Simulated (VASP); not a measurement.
# Si16Ge (a cell with a defect) in VASP: further runs

Si16Ge (a cell with a defect) is run at these levels: PBE; tasks: single point.

Everything below comes from runs of VASP 6.6.1. Logs are shortened: lines on timing, memory, paths and dates and some standing lists are left out, and cuts for length are marked.

## Step 1: The cell of the first run

The cell holds a defect, 17 atoms: a = 7.679 Å, b = 7.679 Å, c = 7.679 Å, α = 60.00°, β = 60.00°, γ = 60.00°.

## Step 2: Single point, PBE

The input, INCAR:

```
  PREC = Accurate
  ENCUT = 520
  EDIFF = 1E-6
  ISMEAR = 0
  SIGMA = 0.02
  LREAL = Auto
  LASPH = True
  NELM = 100
  ALGO = Normal
  ISIF = 2
  LWAVE = False
  LCHARG = False
  GGA = PE
  NBANDS = 53
```

The input, KPOINTS:

```
Automatic mesh
0
Gamma
  2 2 2
```

The input, POSCAR:

```
Si16Ge
1.0
    0.0000000000      5.4300000000      5.4300000000
    5.4300000000      0.0000000000      5.4300000000
    5.4300000000      5.4300000000      0.0000000000
Si Ge
16 1
Direct
   -0.0147617864      0.0442973297     -0.0150660221
    0.1229094843      0.1396658379      0.1226279006
    0.0176118785     -0.0050400552      0.4934192449
    0.1228988029      0.1396726519      0.6141967772
    0.0046837017      0.5114280847      0.0043400552
    0.1096265193      0.6709836096      0.1093784530
    0.0047349908      0.5114257827      0.4789027624
    0.1673719153      0.6206045120      0.6057590239
    0.4936946593     -0.0050252302      0.0173574586
    0.6144941989      0.1396877532      0.1226017495
    0.4936653775     -0.0050064457      0.4933543278
    0.6485801105      0.0540930018      0.6483419890
    0.4791421731      0.5114373849      0.0044375691
    0.6060490792      0.6206216390      0.1671511050
    0.5230116943      0.4308115101      0.5227680479
    0.6059584715      0.6206453959      0.6055816759
    0.7898592081      0.6299973297      0.7897041436
```

Potentials or basis: VASP PAW PBE potentials, release 64 (Si, Ge_d).

On the command line:

```bash
$ cat potpaw_PBE.64/Si/POTCAR potpaw_PBE.64/Ge_d/POTCAR > POTCAR
$ mpirun -np 1 vasp_std > vasp.out
```

OUTCAR:

```text
PREC = Accurate
   ENCUT = 520
   EDIFF = 1E-6
   ISMEAR = 0
   LREAL = Auto
   LASPH = True
   NELM = 100
   ISIF = 2
   GGA = PE

 ion  position               nearest neighbor table
   1  0.985  0.044  0.985-   2 2.33   4 2.33  10 2.33   6 2.34
   2  0.123  0.140  0.123-   9 2.33   3 2.33   1 2.33   5 2.33
   3  0.018  0.995  0.493-   4 2.33   2 2.33  12 2.35   8 2.35
   4  0.123  0.140  0.614-  11 2.33   3 2.33   1 2.33   7 2.33
   5  0.005  0.511  0.004-   6 2.33   2 2.33  17 2.45   8 2.51  14 2.51
   6  0.110  0.671  0.109-  13 2.33   7 2.33   5 2.33   1 2.34
   7  0.005  0.511  0.479-   6 2.33   4 2.33  17 2.45   8 2.51  16 2.51
   8  0.167  0.621  0.606-  15 2.28   3 2.35  17 2.49   5 2.51   7 2.51
   9  0.494  0.995  0.017-  10 2.33   2 2.33  12 2.35  14 2.35
  10  0.614  0.140  0.123-  11 2.33   9 2.33  13 2.33   1 2.33
  11  0.494  0.995  0.493-  10 2.33   4 2.33  12 2.35  16 2.35
  12  0.649  0.054  0.648-  11 2.35   9 2.35   3 2.35  15 2.36  17 2.66
  13  0.479  0.511  0.004-   6 2.33  10 2.33  17 2.44  14 2.51  16 2.51
  14  0.606  0.621  0.167-  15 2.28   9 2.35  17 2.49   5 2.51  13 2.51
  15  0.523  0.431  0.523-  16 2.28  14 2.28   8 2.28  12 2.36
  16  0.606  0.621  0.606-  15 2.28  11 2.35  17 2.49   7 2.51  13 2.51
  17  0.790  0.630  0.790-  13 2.44   7 2.45   5 2.45  16 2.49  14 2.49   8 2.49  12 2.66

  LATTYP: Found a face centered cubic cell.
 ALAT       =    10.8600000000

  Lattice vectors:

 A1 = (   0.0000000000,   5.4300000000,   5.4300000000)
 A2 = (   5.4300000000,   0.0000000000,   5.4300000000)
 A3 = (   5.4300000000,   5.4300000000,   0.0000000000)

Analysis of symmetry for initial positions (statically):
=====================================================================
 Subroutine PRICEL returns:
 Original cell was already a primitive cell.

 Routine SETGRP: Setting up the symmetry group for a
 face centered cubic supercell.

 Subroutine GETGRP returns: Found  1 space group operations
 (whereof  1 operations were pure point group operations)
 out of a pool of 48 trial point group operations.

The static configuration has the point symmetry C_1 .

Analysis of symmetry for dynamics (positions and initial velocities):
=====================================================================
 Subroutine PRICEL returns:
 Original cell was already a primitive cell.

 Routine SETGRP: Setting up the symmetry group for a
 face centered cubic supercell.

 Subroutine GETGRP returns: Found  1 space group operations
 (whereof  1 operations were pure point group operations)
 out of a pool of 48 trial point group operations.

The dynamic configuration has the point symmetry C_1 .

 Subroutine INISYM returns: Found  1 space group operations
 (whereof  1 operations are pure point group operations),
 and found     1 'primitive' translations

----------------------------------------------------------------------------------------

                                     Primitive cell

  volume of cell :     320.2060

  direct lattice vectors                    reciprocal lattice vectors
     0.000000000  5.430000000  5.430000000    -0.092081031  0.092081031  0.092081031
     5.430000000  0.000000000  5.430000000     0.092081031 -0.092081031  0.092081031
     5.430000000  5.430000000  0.000000000     0.092081031  0.092081031 -0.092081031

  length of vectors
     7.679179644  7.679179644  7.679179644     0.159489025  0.159489025  0.159489025

  position of ions in fractional coordinates (direct lattice)
     0.985238214  0.044297330  0.984933978
     0.122909484  0.139665838  0.122627901
     0.017611878  0.994959945  0.493419245
     0.122898803  0.139672652  0.614196777
     0.004683702  0.511428085  0.004340055
     0.109626519  0.670983610  0.109378453
[... 9 lines left out ...]
     0.605958472  0.620645396  0.605581676
     0.789859208  0.629997330  0.789704144

  ion indices of the primitive-cell ions
   primitive index   ion index
                 1           1
                 2           2
                 3           3
                 4           4
                 5           5
                 6           6
[... 9 lines left out ...]
                16          16
                17          17

----------------------------------------------------------------------------------------

 KPOINTS: Automatic mesh

Automatic generation of k-mesh.
 Grid dimensions read from file:
 generate k-points for:    2    2    2

 Generating k-lattice:

  Cartesian coordinates                     Fractional coordinates (reciprocal lattice)
    -0.046040516  0.046040516  0.046040516     0.500000000  0.000000000  0.000000000
     0.046040516 -0.046040516  0.046040516     0.000000000  0.500000000  0.000000000
     0.046040516  0.046040516 -0.046040516     0.000000000  0.000000000  0.500000000

  Length of vectors
     0.079744512  0.079744512  0.079744512

  Shift w.r.t. Gamma in fractional coordinates (k-lattice)
     0.000000000  0.000000000  0.000000000

 Subroutine IBZKPT returns following result:
 ===========================================

 Found      8 irreducible k-points:

 Following reciprocal coordinates:
            Coordinates               Weight
  0.000000  0.000000  0.000000      1.000000
  0.500000  0.000000  0.000000      1.000000
  0.000000  0.500000  0.000000      1.000000
  0.000000  0.000000  0.500000      1.000000
  0.500000  0.500000  0.500000      1.000000
  0.500000  0.500000  0.000000      1.000000
  0.000000  0.500000  0.500000      1.000000
  0.500000  0.000000  0.500000      1.000000
   k-points           NKPTS =      8   k-points in BZ     NKDIM =      8   number of bands    NBANDS=     53
   number of dos      NEDOS =    301   number of ions     NIONS =     17
   total plane-waves  NPLWV = 216000
   dimension x,y,z NGX =    60 NGY =   60 NGZ =   60
   dimension x,y,z NGXF=   120 NGYF=  120 NGZF=  120
   ions per type =              16   1
   NGX,Y,Z   is equivalent  to a cutoff of  12.99, 12.99, 12.99 a.u.
   NGXF,Y,Z  is equivalent  to a cutoff of  25.98, 25.98, 25.98 a.u.
 SYSTEM =  unknown system
   PREC   = accura    normal or accurate (medium, high low for compatibility)
   ISTART =      0    job   : 0-new  1-cont  2-samecut
   ICHARG =      2    charge: 1-file 2-atom 10-const
   ISPIN  =      1    spin polarized calculation?
   LNONCOLLINEAR =      F non collinear calculations
   LSORBIT =      F    spin-orbit coupling
   LASPH  =      T    aspherical Exc in radial PAW
   ENCUT  =  520.0 eV  38.22 Ry    6.18 a.u.  14.28 14.28 14.28*2*pi/ulx,y,z
   NELM   =    100;   NELMIN=  2; NELMDL= -5     # of ELM steps
   EDIFF  = 0.1E-05   stopping-criterion for ELM
   LREAL  =      T    real-space projection
   EDIFFG = 0.1E-04   stopping-criterion for IOM
   NSW    =      0    number of steps for IOM
   IBRION =     -1    ionic relax: 0-MD 1-quasi-New 2-CG
   NFREE  =      0    steps in history (QN), initial steepest desc. (CG)
   ISIF   =      2    stress and relaxation
   ISYM   =      2    0-nonsym 1-usesym 2-fastsym
   POTIM  = 0.5000    time-step for ionic-motion
   TEBEG  =    0.0;   TEEND  =   0.0 temperature during run
   PSTRESS=    0.0 pullay stress
   NELECT =      78.0000    total number of electrons
   NUPDOWN=      -1.0000    fix difference up-down
   EMIN   =  10.00;   EMAX   =-10.00  energy-range for DOS
   EFERMI =   0.00;   METHOD = LEGACY
   ISMEAR =     0;   SIGMA  =   0.02  broadening in eV -4-tet -1-fermi 0-gaus
   EFERMI_NEDOS =   21; number of points for ismear=-14 and -15
   IALGO  =     38    algorithm
   IMIX   =      4    mixing-type and parameters
     AMIX     =   0.40;   BMIX     =  1.00
     AMIX_MAG =   1.60;   BMIX_MAG =  1.00
  volume/ion in A,a.u.               =      18.84       127.11
  Fermi-wavevector in a.u.,A,eV,Ry     =   1.022421  1.932096 14.222785  1.045345
  Thomas-Fermi vector in A             =   2.156100
   LORBIT       =      0    0 simple, 1 ext, 2 COOP (PROOUT), +10 PAW based schemes
   GGA     = PE    functional components
   LHFCALC =     F    Hartree Fock is set to
   AEXX    =    0.0000 exact exchange contribution
   IVDW    =     0    specifies the selected vdW correction
   LEPSILON=     F    determine dielectric tensor
   LRPA    =     F    only Hartree local field effects (RPA)
 non-spin polarized calculation
 Gauss-broadening in eV      SIGMA  =   0.02
  energy-cutoff  :      520.00
  volume of cell :      320.21
 maximum number of plane-waves:      8646
 NGX is ok and might be reduce to    60

 number of electron      78.0000001 magnetization

 Free energy of the ion-electron system (eV)
  ---------------------------------------------------
  ext. energy  EPLUGINS =         0.00000000
  ---------------------------------------------------
  free energy    TOTEN  =       -86.36960991 eV

  energy without entropy =      -86.36575351  energy(sigma->0) =      -86.36768171

 E-fermi :   6.8137     XC(G=0):  -9.7720

 val. band max:        6.7136365940   @ k =   0.0000   0.0000   0.0000
 cond. band min:       6.8196766827   @ k =   0.5000   0.0000   0.5000
 fundamental gap:      0.1060400887
 Fermi energy:         6.8137359426

 k-point     1 :       0.0000    0.0000    0.0000
  band No.  band energies     occupation
      1     -18.1533      2.00000
      2     -18.1533      2.00000
      3     -18.0631      2.00000
      4     -18.0630      2.00000
      5     -18.0622      2.00000
      6      -6.3856      2.00000
[... 43 lines left out ...]
     50       8.4601      0.00000
     51       8.8557      0.00000

 k-point     2 :       0.5000    0.0000    0.0000
  band No.  band energies     occupation
      1     -18.1533      2.00000
      2     -18.1533      2.00000
      3     -18.0631      2.00000
      4     -18.0630      2.00000
      5     -18.0622      2.00000
      6      -5.9805      2.00000
[... 316 lines left out ...]
 k-point     8 :       0.5000    0.0000    0.5000
  band No.  band energies     occupation
      1     -18.1533      2.00000
      2     -18.1533      2.00000
      3     -18.0631      2.00000
      4     -18.0630      2.00000
      5     -18.0622      2.00000
      6      -5.8718      2.00000
[... 43 lines left out ...]
     50      10.3714      0.00000
     51      10.4450      0.00000
 [bands above 51 left out]

------------------------ aborting loop because EDIFF is reached ----------------------------------------

  FORCE on cell =-STRESS in cart. coord.  units (eV):
  Direction    XX          YY          ZZ          XY          YZ          ZX
  --------------------------------------------------------------------------------------
  -------------------------------------------------------------------------------------
  Total       11.2165748     11.2024963     11.2256508      1.6118005      1.6147613     -1.6162710
  in kB       56.1230617     56.0526185     56.1684741      8.0647773      8.0795920     -8.0871461
  external PRESSURE =      56.1147181 kB  Pullay stress =       0.0000000 kB

 VOLUME and BASIS-vectors are now :
 -----------------------------------------------------------------------------
  energy-cutoff  :      520.00
  volume of cell :      320.21
      direct lattice vectors                 reciprocal lattice vectors
     0.000000000  5.430000000  5.430000000    -0.092081031  0.092081031  0.092081031
     5.430000000  0.000000000  5.430000000     0.092081031 -0.092081031  0.092081031
     5.430000000  5.430000000  0.000000000     0.092081031  0.092081031 -0.092081031

 POSITION                                       TOTAL-FORCE (eV/Angst)
 -----------------------------------------------------------------------------------
      5.58873     10.69803      5.59038        -0.016092      0.015247     -0.016707
      1.42426      1.33327      1.42578        -0.002852     -0.001692     -0.003174
      8.08190      2.77490      5.49827         0.004533     -0.004138      0.000670
      4.09351      4.00243      1.42576         0.001735      0.002103     -0.003411
      2.80062      0.04900      2.80249        -0.007399     -0.008632     -0.008204
      4.23737      1.18920      4.23871        -0.019202      0.020018     -0.018897
[... 9 lines left out ...]
      6.65841      6.57866      6.66046        -0.001491     -0.011088     -0.001959
      7.70898      8.57703      7.70982         0.030815     -0.030613      0.031162
 -----------------------------------------------------------------------------------
    total drift:                               -0.006171      0.007600     -0.004291

  FREE ENERGIE OF THE ION-ELECTRON SYSTEM (eV)
  ---------------------------------------------------
  free  energy   TOTEN  =       -86.3696099116 eV

  energy  without entropy=      -86.3657535076  energy(sigma->0) =      -86.36768171
```

It took 4.7 min on 1 thread of Intel Xeon 6975P-C (Granite Rapids), shared host; peak memory 0.5 GiB.

Results:

- Free energy: -86.3696 eV
- Pressure: 5.6 GPa
- Largest force: 0.053 eV/Å
- Band gap on the k mesh: zero (bands 39 and 40 overlap by 0.11 eV)

Forces on the atoms (eV/Å):
```
Si  -0.016  0.015 -0.017
Si  -0.003 -0.002 -0.003
Si   0.005 -0.004  0.001
Si   0.002  0.002 -0.003
Si  -0.007 -0.009 -0.008
Si  -0.019  0.020 -0.019
Si   0.010  0.007 -0.008
Si  -0.004  0.003  0.015
Si   0.001 -0.004  0.003
Si  -0.003  0.002  0.003
Si   0.004 -0.001  0.003
Si  -0.002  0.004 -0.001
Si  -0.008  0.007  0.009
Si   0.013  0.002 -0.004
Si   0.000 -0.001 -0.001
Si  -0.001 -0.011 -0.002
Ge   0.031 -0.031  0.031
```

Caveat: the k points lie up to 0.50 Å⁻¹ apart.

(Continued in part 2 of 2.)

The gap in the log of VASP goes by the Fermi energy; the results here count the filled bands.